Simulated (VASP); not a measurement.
# SiC (P1) in VASP: a series of runs, part 2 of 2

VASP 6.6.1. Earlier steps stand in the parts before.

### 4 Single point, PBE (atoms moved at random and the cell strained at random)

The input, INCAR:

```
PREC     = Accurate       # precision mode
ENCUT    = 520            # plane-wave cutoff, eV
EDIFF    = 1E-6           # SCF threshold, eV
ISMEAR   = 0              # smearing method
SIGMA    = 0.05           # smearing width, eV
LREAL    = False          # projectors in reciprocal space
LASPH    = True           # aspherical terms in the spheres
NELM     = 60             # most SCF steps
ALGO     = Normal         # electronic algorithm
ISIF     = 2              # what is computed and relaxed
LWAVE    = False          # write WAVECAR
LCHARG   = False          # write CHGCAR
GGA      = PE             # functional
NBANDS   = 26             # bands
```

The input, KPOINTS:

```
Automatic mesh
0
Gamma
  6 6 6
```

The input, POSCAR:

```
SiC
1.0
    4.4699908202     -0.1628064343      0.0067004987
    0.1628064343     -4.1641414670     -0.1587316470
   -0.0067004987     -0.1587316470     -4.2384491634
Si C
4 4
Direct
   -0.0176329390      0.4868436277      0.5264813720
    0.4883706520     -0.0000666666      0.4970406243
    0.5233043616      0.4564389861      0.0180387474
    0.0243634070      0.0123620466     -0.0029221308
    0.7485278693      0.7523987969      0.7542099273
    0.2524563885      0.2575683294      0.7250432570
    0.2410070536      0.7704486629      0.2381141014
    0.7396032070      0.2640062170      0.2439941014
```

Potentials or basis: VASP PAW PBE potentials, release 64 (Si, C).

Run with:

```
$ cat potpaw_PBE.64/Si/POTCAR potpaw_PBE.64/C/POTCAR > POTCAR
$ mpirun -np 1 vasp_std > vasp.out
```

OUTCAR:

```text
PREC = Accurate
   ENCUT = 520
   EDIFF = 1E-6
   ISMEAR = 0
   LREAL = False
   LASPH = True
   NELM = 60
   ISIF = 2
   GGA = PE

 ion  position               nearest neighbor table
   1  0.982  0.487  0.526-   6 1.67   5 1.80   8 1.95   7 2.06   4 2.70   3 2.93   2 2.93   2 2.95
                             3 2.99   4 3.03   4 3.09   4 3.10   2 3.12
   2  0.488  1.000  0.497-   6 1.79   5 1.80   8 1.91   7 1.91   3 2.69   1 2.93   1 2.95   4 2.96
                             4 2.97   3 3.03   3 3.04   1 3.12
   3  0.523  0.456  0.018-   8 1.50   5 1.94   6 2.00   7 2.03   2 2.69   4 2.80   1 2.93   1 2.99
                             4 3.01   2 3.03   2 3.04   4 3.09
   4  0.024  0.012  0.997-   7 1.64   6 1.84   8 1.95   5 2.03   1 2.70   3 2.80   2 2.96   2 2.97
                             3 3.01   1 3.03   1 3.09   3 3.09   1 3.10
   5  0.749  0.752  0.754-   1 1.80   2 1.80   3 1.94   4 2.03
   6  0.252  0.258  0.725-   1 1.67   2 1.79   4 1.84   3 2.00
   7  0.241  0.770  0.238-   4 1.64   2 1.91   3 2.03   1 2.06
   8  0.740  0.264  0.244-   3 1.50   2 1.91   4 1.95   1 1.95

  LATTYP: Found a triclinic cell.
 ALAT       =     7.4563917774
 B/A-ratio  =     0.5998826062
 C/A-ratio  =     0.5688308533
 COS(alpha) =     0.0017135160
 COS(beta)  =     0.5277200951
 COS(gamma) =     0.6429724067

  Lattice vectors:

 A1 = (   4.6394977532,  -4.1682162543,   4.0864180151)
 A2 = (   4.4699908202,  -0.1628064343,   0.0067004987)
 A3 = (   0.0067004987,   0.1587316470,   4.2384491634)

Analysis of symmetry for initial positions (statically):
=====================================================================
 Subroutine PRICEL returns:
 Original cell was already a primitive cell.

 Routine SETGRP: Setting up the symmetry group for a
 triclinic supercell.

 Subroutine GETGRP returns: Found  1 space group operations
 (whereof  1 operations were pure point group operations)
 out of a pool of  2 trial point group operations.

[... 150 lines left out ...]
   LORBIT       =      0    0 simple, 1 ext, 2 COOP (PROOUT), +10 PAW based schemes
   GGA     = PE    functional components
   LHFCALC =     F    Hartree Fock is set to
   AEXX    =    0.0000 exact exchange contribution
   IVDW    =     0    specifies the selected vdW correction
   LEPSILON=     F    determine dielectric tensor
   LRPA    =     F    only Hartree local field effects (RPA)
 non-spin polarized calculation
 Gauss-broadening in eV      SIGMA  =   0.05
  energy-cutoff  :      520.00
  volume of cell :       78.67
 maximum number of plane-waves:      2136
 NGX is ok and might be reduce to    36

 number of electron      32.0000000 magnetization

 Free energy of the ion-electron system (eV)
  ---------------------------------------------------
  ext. energy  EPLUGINS =         0.00000000
  ---------------------------------------------------
  free energy    TOTEN  =       -55.77364317 eV

  energy without entropy =      -55.77362417  energy(sigma->0) =      -55.77363367

 E-fermi :   9.2195     XC(G=0): -11.5625

 val. band max:        9.1385743212   @ k =   0.0000   0.0000   0.0000
 cond. band min:       9.3004702480   @ k =   0.0000   0.0000   0.0000
 fundamental gap:      0.1618959268
 Fermi energy:         9.2195233896

 k-point     1 :       0.0000    0.0000    0.0000
  band No.  band energies     occupation
      1      -7.2962      2.00000
      2      -2.8397      2.00000
      3      -1.7794      2.00000
      4      -1.7009      2.00000
      5       0.1098      2.00000
      6       0.8502      2.00000
[... 685 lines left out ...]
     25      17.6936      0.00000
     26      17.8497      0.00000

 [... further k-points ...]

------------------------ aborting loop because EDIFF is reached ----------------------------------------

  FORCE on cell =-STRESS in cart. coord.  units (eV):
  Direction    XX          YY          ZZ          XY          YZ          ZX
  --------------------------------------------------------------------------------------
  -------------------------------------------------------------------------------------
  Total       10.9422208     16.2794312     17.9853139     18.9985635    -17.6944159    -10.2804332
  in kB      222.8538306    331.5536829    366.2964015    386.9326648   -360.3718516   -209.3755879
  external PRESSURE =     306.9013050 kB  Pullay stress =       0.0000000 kB

 VOLUME and BASIS-vectors are now :
 -----------------------------------------------------------------------------
  energy-cutoff  :      520.00
  volume of cell :       78.67
      direct lattice vectors                 reciprocal lattice vectors
     4.469990820 -0.162806434  0.006700499     0.224035105  0.008785196 -0.000683183
     0.162806434 -4.164141467 -0.158731647    -0.008785196 -0.240833350  0.009033195
    -0.006700499 -0.158731647 -4.238449163     0.000683183  0.009033195 -0.236274730

 POSITION                                       TOTAL-FORCE (eV/Angst)
 -----------------------------------------------------------------------------------
      4.46691     -2.27079     -2.30216        -1.221813     -3.878994      4.538857
      2.34248     -4.32227     -2.26213         0.531045      1.297162      1.198290
      2.41336     -1.98874     -0.14540        -8.926060     -9.684891      8.396421
      0.10424     -0.21371     -4.22786        -4.254538     -0.753119      2.347766
      3.46335     -3.37468     -3.31109         0.046607      0.225752     -1.160653
      1.16555     -1.22874     -3.11225         2.347891      1.421424     -3.787770
      1.20114     -3.28529     -1.12991         3.130722      4.493834     -3.529044
      3.34737     -1.25850     -1.07111         8.346146      6.878832     -8.003866
 -----------------------------------------------------------------------------------
    total drift:                               -0.000346      0.000267      0.000073

  FREE ENERGIE OF THE ION-ELECTRON SYSTEM (eV)
  ---------------------------------------------------
  free  energy   TOTEN  =       -55.7736431728 eV

  energy  without entropy=      -55.7736241734  energy(sigma->0) =      -55.77363367
```

OSZICAR:

```text
N       E                     dE             d eps       ncg     rms          rms(c)
DAV:   1     0.799248844938E+02    0.79925E+02   -0.14560E+04  5824   0.110E+03
DAV:   2    -0.582258679831E+02   -0.13815E+03   -0.12862E+03  7696   0.200E+02
DAV:   3    -0.651798932325E+02   -0.69540E+01   -0.69052E+01  7892   0.421E+01
DAV:   4    -0.652588592963E+02   -0.78966E-01   -0.78882E-01  7376   0.535E+00
DAV:   5    -0.652600636627E+02   -0.12044E-02   -0.12039E-02  7700   0.625E-01    0.204E+01
DAV:   6    -0.561034291241E+02    0.91566E+01   -0.21908E+01  7170   0.219E+01    0.933E+00
DAV:   7    -0.558165135493E+02    0.28692E+00   -0.30295E+00  7676   0.834E+00    0.391E+00
DAV:   8    -0.557761684232E+02    0.40345E-01   -0.16273E-01  7026   0.207E+00    0.129E+00
DAV:   9    -0.557732656365E+02    0.29028E-02   -0.24634E-02  7530   0.905E-01    0.242E-01
DAV:  10    -0.557735242707E+02   -0.25863E-03   -0.27288E-03  7170   0.302E-01    0.133E-01
DAV:  11    -0.557736234899E+02   -0.99219E-04   -0.29984E-04  7402   0.112E-01    0.549E-02
DAV:  12    -0.557736400388E+02   -0.16549E-04   -0.68352E-05  7466   0.450E-02    0.212E-02
DAV:  13    -0.557736429874E+02   -0.29486E-05   -0.64522E-06  7396   0.177E-02    0.514E-03
DAV:  14    -0.557736431728E+02   -0.18543E-06   -0.17268E-06  3732   0.833E-03
   1 F= -.55773643E+02 E0= -.55773634E+02  d E =-.189994E-04
```

stdout:

```text
POSCAR found type information on POSCAR SiC
 POSCAR found :  2 types and       8 ions
 scaLAPACK will be used
 LDA part: xc-table for (Slater+PW92), standard interpolation
 POSCAR, INCAR and KPOINTS ok, starting setup
 FFT: planning ... GRIDC
 FFT: planning ... GRID_SOFT
 FFT: planning ... GRID
 WAVECAR not read
 entering main loop
```

It took 95 s on 1 thread of Intel Xeon 6975P-C (Granite Rapids), shared host; peak memory 0.29 GiB.

What came out:

| Property | Result |
| --- | --- |
| Free energy | -55.7736 eV |
| Pressure | 30.7 GPa |
| Largest force | 15.620 eV/Å |
| Band gap on the k mesh | 0.16 eV |

Forces on the atoms (eV/Å):
```
Si  -1.222 -3.879  4.539
Si   0.531  1.297  1.198
Si  -8.926 -9.685  8.396
Si  -4.255 -0.753  2.348
C    0.047  0.226 -1.161
C    2.348  1.421 -3.788
C    3.131  4.494 -3.529
C    8.346  6.879 -8.004
```

Levels at points of the mesh, in eV from the valence-band top:
```
           k point  band 12  band 13  band 14  band 15  band 16  band 17  band 18  band 19  band 20  band 21
(0.00, 0.00, 0.00)    -3.30    -2.59    -1.04    -0.45     0.00     0.16     0.62     1.58     3.22     3.86
(0.50, 0.00, 0.00)    -4.07    -2.63    -2.48    -1.58    -1.42     3.15     3.53     4.29     4.61     5.98
(0.00, 0.50, 0.00)    -3.63    -3.24    -3.04    -2.30    -1.80     3.36     3.87     4.62     5.41     5.57
(0.50, 0.50, 0.00)    -4.19    -2.22    -1.98    -1.55    -1.33     4.34     4.52     5.31     5.61     6.51
(0.00, 0.00, 0.50)    -3.69    -2.84    -2.68    -2.41    -1.79     3.45     3.71     4.60     4.97     5.71
(0.50, 0.00, 0.50)    -4.31    -2.60    -2.50    -1.63    -1.12     4.14     4.33     4.67     5.20     7.06
(0.00, 0.50, 0.50)    -4.63    -1.64    -1.40    -0.89    -0.78     4.94     5.31     5.97     6.30     6.97
(0.50, 0.50, 0.50)    -1.60    -1.53    -0.99    -0.82    -0.38     3.74     3.93     5.17     5.26     6.16
```

Caveat: the cell differs from its parent crystal (atoms moved at random and the cell strained at random); the stress differs along the axes, from 22 to 37 GPa; semilocal functionals underestimate gaps, and a narrow one can read as zero; forces of over 1 eV/Å act on the atoms, so gaps and moduli don't describe the material at rest.

### 5 Summary

| cell | gap on the mesh (eV) | pressure (GPa) | largest force (eV/Å) |
| --- | --- | --- | --- |
| a = 4.348 Å, 8 atoms, atomic positions A | none | 37.6 | 17.93 |
| a = 4.419, b = 4.648, c = 4.466 Å, angles 84.0, 79.4, 88.0°, 8 atoms, atomic positions B | none | -0.4 | 3.84 |
| a = 4.473, b = 4.170, c = 4.241 Å, angles 85.7, 90.1, 85.7°, 8 atoms, atomic positions C | 0.16 | 30.7 | 15.62 |

Alike in all rows: task single point; level PBE; potentials or basis VASP PAW PBE potentials, release 64 (Si, C); no spin polarisation; k mesh 6 × 6 × 6; cutoff (eV) 520; smearing gaussian 0.05 eV.

Caveats: semilocal functionals underestimate gaps, and a narrow one can read as zero; forces of over 1 eV/Å act on the atoms, so gaps and moduli don't describe the material at rest; the stress differs along the axes, from 28 to 47 GPa (at least some runs); the stress differs along the axes, from -12 to 6 GPa (at least some runs); the stress differs along the axes, from 22 to 37 GPa (at least some runs).

Absolute energies hang on the potentials; compare differences alone.

The gap in the log of VASP goes by the Fermi energy; the results here count the filled bands.